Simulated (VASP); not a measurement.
In3GaP4, 8 atoms in the cell. It takes space group Pm-3m (No. 221, cubic). Conventional cell: a = 5.390 Å, b = 5.390 Å, c = 5.390 Å, α = 90.00°, β = 90.00°, γ = 90.00°. In (site symmetry 4/mmm) has 6 P at 2.70 Å within 3.6 Å. Ga (site symmetry m-3m) has 6 P at 2.70 Å within 3.6 Å. Within 3.6 Å of P (site symmetry 4/mmm) lie 4 In at 2.70 Å and 2 Ga at 2.70 Å. Within 3.6 Å of P (site symmetry m-3m) lie 6 In at 2.70 Å. 

```yaml
Program: VASP 6.6.1
Task: single point
Functional: PBE
Dispersion: D3(BJ)
Potentials_or_basis: VASP PAW PBE potentials, release 64 (In_d, Ga_d, P)
Cutoff: 500 eV
k_mesh: 8 × 8 × 8
Occupations: gaussian, width 0.1 eV
Spin: no spin polarisation
Dipole_correction: no
Further_INCAR_settings: ALGO = Normal; EDIFF = 1e-06; NBANDS = 46
```

Potentials or basis: VASP PAW PBE potentials, release 64 (In_d, Ga_d, P).

Launch:

```sh
$ cat potpaw_PBE.64/In_d/POTCAR potpaw_PBE.64/Ga_d/POTCAR potpaw_PBE.64/P/POTCAR > POTCAR
$ mpirun -np 1 vasp_std > vasp.out
```

Hardware: 1 thread of Intel Xeon 8481C (shared host).

**Question.** How long does it take, and how much memory?

**Answer.** It took 3.5 min on 1 thread of Intel Xeon 8481C, with other jobs on the host, peak memory 0.37 GiB. Counts: scf iterations 14, k points 35.
